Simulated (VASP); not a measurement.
# CuO (P4/nmm) in VASP: notebook

CuO is run at these levels: PBE+U; tasks: single point.

Everything below comes from runs of VASP 6.6.1. Logs are shortened: lines on timing, memory, paths and dates and some standing lists are left out, and cuts for length are marked.

## (1) The cell of the first run

The structure is tetragonal, space group P4/nmm (No. 129). Conventional cell: a = 3.175 Å, b = 3.175 Å, c = 4.650 Å, α = 90.00°, β = 90.00°, γ = 90.00°. Within 2.7 Å of Cu (site symmetry -4m2) lie 4 O at 2.02 Å and 4 Cu at 2.25 Å. O (site symmetry 4mm) has 4 Cu at 2.02 Å within 2.7 Å.

## (2) Single point, PBE+U

INCAR reads:

```
SYSTEM = CuO
  PREC = Accurate
  ENCUT = 820
  EDIFF = 1E-6
  ISMEAR = -1
  SIGMA = 0.05
  LREAL = .False.
  LASPH = .True.
  NELM = 200
  ALGO = Normal
  ISIF = 2
  LWAVE = .False.
  LCHARG = .False.
  LMAXMIX = 4
  LDAU = .True.
  LDAUTYPE = 2
  LDAUL = 2 -1
  LDAUU = 5.3 0
  LDAUJ = 0 0
  LDAUPRINT = 1
  GGA = PE
  NBANDS = 33
  GGA_COMPAT = .False.
```

KPOINTS reads:

```
regular mesh
0
Gamma
  8 8 6
  0 0 0
```

POSCAR reads:

```
CuO
1.0
    3.1754955000      0.0000000000      0.0000000000
    0.0000000000      3.1754955000      0.0000000000
    0.0000000000      0.0000000000      4.6495318700
Cu O
2 2
Direct
    0.0000000000      0.0000000000      0.0000000000
    0.5000000000      0.5000000000      0.0000000000
    0.5000000000      0.0000000000      0.2670000000
    0.0000000000      0.5000000000      0.7330000000
```

Potentials or basis: VASP PAW PBE potentials, release 64 (Cu_sv_GW, O).

Launch:

```bash
> cat potpaw_PBE.64/Cu_sv_GW/POTCAR potpaw_PBE.64/O/POTCAR > POTCAR
> mpirun -np 1 vasp_std > vasp.out
```

OUTCAR:

```text
SYSTEM = CuO
   PREC = Accurate
   ENCUT = 820
   EDIFF = 1E-6
   ISMEAR = -1
   LREAL = .False.
   LASPH = .True.
   NELM = 200
   ISIF = 2
   GGA = PE

 ion  position               nearest neighbor table
   1  0.000  0.000  0.000-   3 2.02   4 2.02   4 2.02   3 2.02   2 2.25   2 2.25   2 2.25   2 2.25

   2  0.500  0.500  0.000-   3 2.02   4 2.02   3 2.02   4 2.02   1 2.25   1 2.25   1 2.25   1 2.25

   3  0.500  0.000  0.267-   1 2.02   2 2.02   2 2.02   1 2.02
   4  0.000  0.500  0.733-   1 2.02   2 2.02   1 2.02   2 2.02

  LATTYP: Found a simple tetragonal cell.
 ALAT       =     3.1754955000
 C/A-ratio  =     1.4641909806

  Lattice vectors:

 A1 = (   3.1754955000,   0.0000000000,   0.0000000000)
 A2 = (   0.0000000000,   3.1754955000,   0.0000000000)
 A3 = (   0.0000000000,   0.0000000000,   4.6495318700)

Analysis of symmetry for initial positions (statically):
=====================================================================
 Subroutine PRICEL returns:
 Original cell was already a primitive cell.

 Routine SETGRP: Setting up the symmetry group for a
 simple tetragonal supercell.

 Subroutine GETGRP returns: Found 16 space group operations
 (whereof  8 operations were pure point group operations)
 out of a pool of 16 trial point group operations.

The static configuration has the point symmetry D_2d.
 The point group associated with its full space group is D_4h.

Analysis of symmetry for dynamics (positions and initial velocities):
=====================================================================
 Subroutine PRICEL returns:
 Original cell was already a primitive cell.

 Routine SETGRP: Setting up the symmetry group for a
 simple tetragonal supercell.

 Subroutine GETGRP returns: Found 16 space group operations
 (whereof  8 operations were pure point group operations)
 out of a pool of 16 trial point group operations.

The dynamic configuration has the point symmetry D_2d.
 The point group associated with its full space group is D_4h.

 Subroutine INISYM returns: Found 16 space group operations
 (whereof  8 operations are pure point group operations),
 and found     1 'primitive' translations

----------------------------------------------------------------------------------------

                                     Primitive cell

  volume of cell :      46.8848

  direct lattice vectors                    reciprocal lattice vectors
     3.175495500  0.000000000  0.000000000     0.314911484  0.000000000  0.000000000
     0.000000000  3.175495500  0.000000000     0.000000000  0.314911484  0.000000000
     0.000000000  0.000000000  4.649531870     0.000000000  0.000000000  0.215075416

  length of vectors
     3.175495500  3.175495500  4.649531870     0.314911484  0.314911484  0.215075416

  position of ions in fractional coordinates (direct lattice)
     0.000000000  0.000000000  0.000000000
     0.500000000  0.500000000  0.000000000
     0.500000000  0.000000000  0.267000000
     0.000000000  0.500000000  0.733000000

  ion indices of the primitive-cell ions
   primitive index   ion index
                 1           1
                 2           2
                 3           3
                 4           4

----------------------------------------------------------------------------------------

 KPOINTS: regular mesh

Automatic generation of k-mesh.
 Grid dimensions read from file:
 generate k-points for:    8    8    6

 Generating k-lattice:

  Cartesian coordinates                     Fractional coordinates (reciprocal lattice)
     0.039363935  0.000000000  0.000000000     0.125000000  0.000000000  0.000000000
     0.000000000  0.039363935  0.000000000     0.000000000  0.125000000  0.000000000
     0.000000000  0.000000000  0.035845903     0.000000000  0.000000000  0.166666667

  Length of vectors
     0.039363935  0.039363935  0.035845903

  Shift w.r.t. Gamma in fractional coordinates (k-lattice)
     0.000000000  0.000000000  0.000000000

[... 49 lines left out ...]
   NELM   =    200;   NELMIN=  2; NELMDL= -5     # of ELM steps
   EDIFF  = 0.1E-05   stopping-criterion for ELM
   LREAL  =      F    real-space projection
   EDIFFG = 0.1E-04   stopping-criterion for IOM
   NSW    =      0    number of steps for IOM
   IBRION =     -1    ionic relax: 0-MD 1-quasi-New 2-CG
   NFREE  =      0    steps in history (QN), initial steepest desc. (CG)
   ISIF   =      2    stress and relaxation
   ISYM   =      2    0-nonsym 1-usesym 2-fastsym
   POTIM  = 0.5000    time-step for ionic-motion
   TEBEG  =    0.0;   TEEND  =   0.0 temperature during run
   PSTRESS=    0.0 pullay stress
   NELECT =      50.0000    total number of electrons
   NUPDOWN=      -1.0000    fix difference up-down
   EMIN   =  10.00;   EMAX   =-10.00  energy-range for DOS
   EFERMI =   0.00;   METHOD = LEGACY
   ISMEAR =    -1;   SIGMA  =   0.05  broadening in eV -4-tet -1-fermi 0-gaus
   EFERMI_NEDOS =   21; number of points for ismear=-14 and -15
   IALGO  =     38    algorithm
   IMIX   =      4    mixing-type and parameters
     AMIX     =   0.40;   BMIX     =  1.00
     AMIX_MAG =   1.60;   BMIX_MAG =  1.00
  volume/ion in A,a.u.               =      11.72        79.10
  Fermi-wavevector in a.u.,A,eV,Ry     =   1.672582  3.160722 38.062714  2.797531
  Thomas-Fermi vector in A             =   2.757704
   LORBIT       =      0    0 simple, 1 ext, 2 COOP (PROOUT), +10 PAW based schemes
 LDA+U is selected, type is set to LDAUTYPE =  2
   angular momentum for each species LDAUL =     2   -1
   U (eV)           for each species LDAUU =   5.3  0.0
   J (eV)           for each species LDAUJ =   0.0  0.0
   GGA     = PE    functional components
   LHFCALC =     F    Hartree Fock is set to
   AEXX    =    0.0000 exact exchange contribution
   IVDW    =     0    specifies the selected vdW correction
   LEPSILON=     F    determine dielectric tensor
   LRPA    =     F    only Hartree local field effects (RPA)
 non-spin polarized calculation
  energy-cutoff  :      820.00
  volume of cell :       46.88
 maximum number of plane-waves:      2541
 NGX is ok and might be reduce to    30

atom =   1  type =  1  l = 2

 onsite density matrix

spin component  1

  0.9241 -0.0000  0.0000  0.0000  0.0000
 -0.0000  0.8757 -0.0000 -0.0000  0.0000
  0.0000 -0.0000  0.9308 -0.0000  0.0000
  0.0000 -0.0000 -0.0000  0.8757  0.0000
  0.0000  0.0000  0.0000  0.0000  0.9295

spin component  2

  0.9241 -0.0000  0.0000  0.0000  0.0000
 -0.0000  0.8757 -0.0000 -0.0000  0.0000
  0.0000 -0.0000  0.9308 -0.0000  0.0000
  0.0000 -0.0000 -0.0000  0.8757  0.0000
  0.0000  0.0000  0.0000  0.0000  0.9295

 occupancies and eigenvectors

  o =  0.8757  v =  0.0000 -0.3580 -0.0000  0.9337  0.0000  0.0000  0.0000  0.0000  0.0000  0.0000      0.0000  0.0000  0.0000  0.0000  0.0000  0.0000  0.0000  0.0000  0.0000  0.0000
  o =  0.8757  v =  0.0000  0.0000  0.0000  0.0000  0.0000  0.0000 -0.3580 -0.0000  0.9337  0.0000      0.0000  0.0000  0.0000  0.0000  0.0000  0.0000  0.0000  0.0000  0.0000  0.0000
  o =  0.8757  v =  0.0000  0.9337  0.0000  0.3580  0.0000  0.0000  0.0000  0.0000  0.0000  0.0000      0.0000  0.0000  0.0000  0.0000  0.0000  0.0000  0.0000  0.0000  0.0000  0.0000
  o =  0.8757  v =  0.0000  0.0000  0.0000  0.0000  0.0000  0.0000  0.9337  0.0000  0.3580  0.0000      0.0000  0.0000  0.0000  0.0000  0.0000  0.0000  0.0000  0.0000  0.0000  0.0000
  o =  0.9241  v =  0.0000  0.0000  0.0000  0.0000  0.0000  1.0000  0.0000  0.0000  0.0000  0.0000      0.0000  0.0000  0.0000  0.0000  0.0000  0.0000  0.0000  0.0000  0.0000  0.0000
  o =  0.9241  v =  1.0000  0.0000  0.0000  0.0000  0.0000  0.0000  0.0000  0.0000  0.0000  0.0000      0.0000  0.0000  0.0000  0.0000  0.0000  0.0000  0.0000  0.0000  0.0000  0.0000
  o =  0.9295  v =  0.0000  0.0000  0.0000  0.0000  0.0000  0.0000 -0.0000 -0.0000  0.0000 -1.0000      0.0000  0.0000  0.0000  0.0000  0.0000  0.0000  0.0000  0.0000  0.0000  0.0000
  o =  0.9295  v =  0.0000 -0.0000 -0.0000  0.0000 -1.0000  0.0000  0.0000  0.0000  0.0000  0.0000      0.0000  0.0000  0.0000  0.0000  0.0000  0.0000  0.0000  0.0000  0.0000  0.0000
  o =  0.9308  v =  0.0000 -0.0000  1.0000  0.0000  0.0000  0.0000  0.0000  0.0000  0.0000  0.0000      0.0000  0.0000  0.0000  0.0000  0.0000  0.0000  0.0000  0.0000  0.0000  0.0000
  o =  0.9308  v =  0.0000  0.0000  0.0000  0.0000  0.0000  0.0000 -0.0000  1.0000  0.0000  0.0000      0.0000  0.0000  0.0000  0.0000  0.0000  0.0000  0.0000  0.0000  0.0000  0.0000

atom =   2  type =  1  l = 2

 onsite density matrix

spin component  1

  0.9241  0.0000  0.0000  0.0000 -0.0000
  0.0000  0.8757  0.0000 -0.0000  0.0000
  0.0000  0.0000  0.9308 -0.0000 -0.0000
  0.0000 -0.0000 -0.0000  0.8757  0.0000
 -0.0000  0.0000 -0.0000  0.0000  0.9295

spin component  2

  0.9241  0.0000  0.0000  0.0000 -0.0000
  0.0000  0.8757  0.0000 -0.0000  0.0000
  0.0000  0.0000  0.9308 -0.0000 -0.0000
  0.0000 -0.0000 -0.0000  0.8757  0.0000
 -0.0000  0.0000 -0.0000  0.0000  0.9295

 occupancies and eigenvectors

  o =  0.8757  v =  0.0000 -0.3675 -0.0000 -0.9300  0.0000  0.0000  0.0000  0.0000  0.0000  0.0000      0.0000  0.0000  0.0000  0.0000  0.0000  0.0000  0.0000  0.0000  0.0000  0.0000
  o =  0.8757  v =  0.0000  0.0000  0.0000  0.0000  0.0000  0.0000 -0.3675 -0.0000 -0.9300  0.0000      0.0000  0.0000  0.0000  0.0000  0.0000  0.0000  0.0000  0.0000  0.0000  0.0000
  o =  0.8757  v =  0.0000 -0.9300 -0.0000  0.3675 -0.0000  0.0000  0.0000  0.0000  0.0000  0.0000      0.0000  0.0000  0.0000  0.0000  0.0000  0.0000  0.0000  0.0000  0.0000  0.0000
  o =  0.8757  v =  0.0000  0.0000  0.0000  0.0000  0.0000  0.0000 -0.9300 -0.0000  0.3675 -0.0000      0.0000  0.0000  0.0000  0.0000  0.0000  0.0000  0.0000  0.0000  0.0000  0.0000
  o =  0.9241  v =  0.0000  0.0000  0.0000  0.0000  0.0000  1.0000  0.0000  0.0000  0.0000  0.0000      0.0000  0.0000  0.0000  0.0000  0.0000  0.0000  0.0000  0.0000  0.0000  0.0000
  o =  0.9241  v =  1.0000  0.0000  0.0000  0.0000  0.0000  0.0000  0.0000  0.0000  0.0000  0.0000      0.0000  0.0000  0.0000  0.0000  0.0000  0.0000  0.0000  0.0000  0.0000  0.0000
  o =  0.9295  v =  0.0000  0.0000  0.0000  0.0000  0.0000  0.0000  0.0000 -0.0000  0.0000  1.0000      0.0000  0.0000  0.0000  0.0000  0.0000  0.0000  0.0000  0.0000  0.0000  0.0000
  o =  0.9295  v =  0.0000  0.0000 -0.0000  0.0000  1.0000  0.0000  0.0000  0.0000  0.0000  0.0000      0.0000  0.0000  0.0000  0.0000  0.0000  0.0000  0.0000  0.0000  0.0000  0.0000
  o =  0.9308  v =  0.0000  0.0000 -1.0000  0.0000  0.0000  0.0000  0.0000  0.0000  0.0000  0.0000      0.0000  0.0000  0.0000  0.0000  0.0000  0.0000  0.0000  0.0000  0.0000  0.0000
  o =  0.9308  v =  0.0000  0.0000  0.0000  0.0000  0.0000  0.0000  0.0000 -1.0000  0.0000  0.0000      0.0000  0.0000  0.0000  0.0000  0.0000  0.0000  0.0000  0.0000  0.0000  0.0000

 number of electron      49.9999975 magnetization

 Free energy of the ion-electron system (eV)
  ---------------------------------------------------
  ext. energy  EPLUGINS =         0.00000000
  ---------------------------------------------------
  free energy    TOTEN  =       -11.53687891 eV

  energy without entropy =      -11.49154781  energy(sigma->0) =      -11.51421336

 E-fermi :   2.5697     XC(G=0): -10.9974

 val. band max:        2.5507898379   @ k =   0.1250   0.1250   0.0000
 cond. band min:       2.5912281371   @ k =   0.3750   0.2500   0.5000
 fundamental gap:      0.0404382992
 Fermi energy:         2.5697484505

 k-point     1 :       0.0000    0.0000    0.0000
  band No.  band energies     occupation
      1    -108.1282      2.00000
      2    -108.0718      2.00000
      3     -65.6468      2.00000
      4     -65.6468      2.00000
      5     -65.5496      2.00000
      6     -65.5008      2.00000
[... 853 lines left out ...]
     32      16.1820      0.00000
     33      17.6006      0.00000

 [... further k-points ...]

------------------------ aborting loop because EDIFF is reached ----------------------------------------

  FORCE on cell =-STRESS in cart. coord.  units (eV):
  Direction    XX          YY          ZZ          XY          YZ          ZX
  --------------------------------------------------------------------------------------
  -------------------------------------------------------------------------------------
  Total        7.5037979      7.5037979     -2.8861362      0.0000000     -0.0000000     -0.0000000
  in kB      256.4244776    256.4244776    -98.6268513      0.0000000     -0.0000000     -0.0000000
  external PRESSURE =     138.0740346 kB  Pullay stress =       0.0000000 kB

 VOLUME and BASIS-vectors are now :
 -----------------------------------------------------------------------------
  energy-cutoff  :      820.00
  volume of cell :       46.88
      direct lattice vectors                 reciprocal lattice vectors
     3.175495500  0.000000000  0.000000000     0.314911484  0.000000000  0.000000000
     0.000000000  3.175495500  0.000000000     0.000000000  0.314911484  0.000000000
     0.000000000  0.000000000  4.649531870     0.000000000  0.000000000  0.215075416

 POSITION                                       TOTAL-FORCE (eV/Angst)
 -----------------------------------------------------------------------------------
      0.00000      0.00000      0.00000         0.000000      0.000000     -0.000000
      1.58775      1.58775      0.00000         0.000000     -0.000000     -0.000000
      1.58775      0.00000      1.24143         0.000000      0.000000     -0.960493
      0.00000      1.58775      3.40811        -0.000000      0.000000      0.960493
 -----------------------------------------------------------------------------------
    total drift:                                0.000000      0.000000      0.000000

  FREE ENERGIE OF THE ION-ELECTRON SYSTEM (eV)
  ---------------------------------------------------
  free  energy   TOTEN  =       -11.5368789073 eV

  energy  without entropy=      -11.4915478119  energy(sigma->0) =      -11.51421336
```

It took 4.7 min on 1 thread of Intel Xeon Platinum 8259CL at 2.50GHz (Skylake/Cascade Lake), shared host; peak memory 0.32 GiB.

What came out:

```
Free energy            : -11.5369 eV
Pressure               : 13.8 GPa
Largest force          : 0.960 eV/Å
Band gap on the k mesh : zero (bands 25 and 26 overlap by 1.28 eV)
```

Forces in eV/Å, atoms in the order of the input:
```
Cu   0.000  0.000  0.000
Cu   0.000  0.000  0.000
O    0.000  0.000 -0.960
O    0.000  0.000  0.960
```

Levels at points of the mesh, in eV from the Fermi level:
```csv
k point,band 21,band 22,band 23,band 24,band 25,band 26,band 27,band 28,band 29,band 30
"(0.00, 0.00, 0.00)",-1.12,-1.12,-1.02,-0.14,0.53,0.53,1.69,6.96,11.73,11.73
"(0.50, 0.00, 0.00)",-2.70,-2.70,-0.33,-0.33,0.03,0.03,5.82,5.82,11.19,11.19
"(0.50, 0.50, 0.00)",-1.95,-1.95,-1.68,-1.68,-0.75,-0.75,6.12,6.12,9.86,9.86
"(0.00, 0.00, 0.50)",-1.02,-0.97,-0.97,-0.68,0.33,0.33,3.27,6.13,11.71,11.71
"(0.50, 0.00, 0.50)",-2.81,-2.81,0.07,0.07,0.08,0.08,5.69,5.69,10.20,10.20
"(0.50, 0.50, 0.50)",-2.03,-2.03,-1.95,-1.95,-0.59,-0.59,7.05,7.05,9.84,9.84
```

Eigenvalues of the final occupation matrices:
```tsv
site	spin	trace	eigenvalues
site 1 d	1	4.54	0.88 0.88 0.92 0.93 0.93
site 1 d	2	4.54	0.88 0.88 0.92 0.93 0.93
site 2 d	1	4.54	0.88 0.88 0.92 0.93 0.93
site 2 d	2	4.54	0.88 0.88 0.92 0.93 0.93
```

Caveat: the stress differs along the axes, from -10 to 26 GPa; U without spin polarisation on a metal has little footing.

## (3) Single point, PBE+U

INCAR reads:

```
SYSTEM = CuO
  ALGO = Normal
  EDIFF = 1E-6
  ENCUT = 820
  GGA = PE
  GGA_COMPAT = .FALSE.
  ISIF = 2
  ISMEAR = -1
  LASPH = .TRUE.
  LCHARG = .FALSE.
  LDAU = .TRUE.
  LDAUJ = 0 0
  LDAUL = 2 -1
  LDAUPRINT = 1
  LDAUTYPE = 2
  LDAUU = 1 0
  LMAXMIX = 4
  LREAL = .FALSE.
  LWAVE = .FALSE.
  NBANDS = 33
  NELM = 200
  PREC = Accurate
  SIGMA = 0.05
```

KPOINTS reads:

```
k-points
0
G
  8 8 6
  0 0 0
```

POSCAR is that of step 2.

Potentials or basis: VASP PAW PBE potentials, release 64 (Cu_sv_GW, O).

Launch:

```bash
> cat potpaw_PBE.64/Cu_sv_GW/POTCAR potpaw_PBE.64/O/POTCAR > POTCAR
> mpirun -np 1 vasp_std > vasp.out
```

Run time: 4.6 min. Hardware: 1 thread of AMD EPYC 7R43 (Zen 3), shared host; peak memory 0.27 GiB.

Results (log left out):

* Free energy: -15.3391 eV
* Pressure: 15.8 GPa
* Largest force: 0.902 eV/Å
* Band gap on the k mesh: zero (bands 25 and 26 overlap by 0.91 eV)

Forces in eV/Å, atoms in the order of the input:
```
Cu   0.000  0.000  0.000
Cu   0.000  0.000  0.000
O    0.000  0.000 -0.902
O    0.000  0.000  0.902
```

Stress tensor (GPa, compression positive):
```
28.33  0.00  0.00
 0.00 28.33  0.00
 0.00  0.00 -9.14
```

Levels at points of the mesh, in eV from the Fermi level:
```tsv
k point	band 23	band 24	band 25	band 26	band 27	band 28
(0.00, 0.00, 0.00)	-0.57	-0.29	0.45	0.45	1.21	6.57
(0.50, 0.00, 0.00)	-0.26	-0.26	0.00	0.00	5.35	5.35
(0.50, 0.50, 0.00)	-1.57	-1.57	-0.46	-0.46	5.68	5.68
(0.00, 0.00, 0.50)	-0.74	-0.57	0.27	0.27	2.81	5.73
(0.50, 0.00, 0.50)	0.04	0.04	0.10	0.10	5.18	5.18
(0.50, 0.50, 0.50)	-1.69	-1.69	-0.34	-0.34	6.60	6.60
```

Eigenvalues of the final occupation matrices:
```csv
site,spin,trace,eigenvalues
site 1 d,1,4.48,0.86 0.86 0.91 0.92 0.92
site 1 d,2,4.48,0.86 0.86 0.91 0.92 0.92
site 2 d,1,4.48,0.86 0.86 0.91 0.92 0.92
site 2 d,2,4.48,0.86 0.86 0.91 0.92 0.92
```

Caveat: the stress differs along the axes, from -9 to 28 GPa; U without spin polarisation on a metal has little footing.

The gap in the log of VASP goes by the Fermi energy; the results here count the filled bands.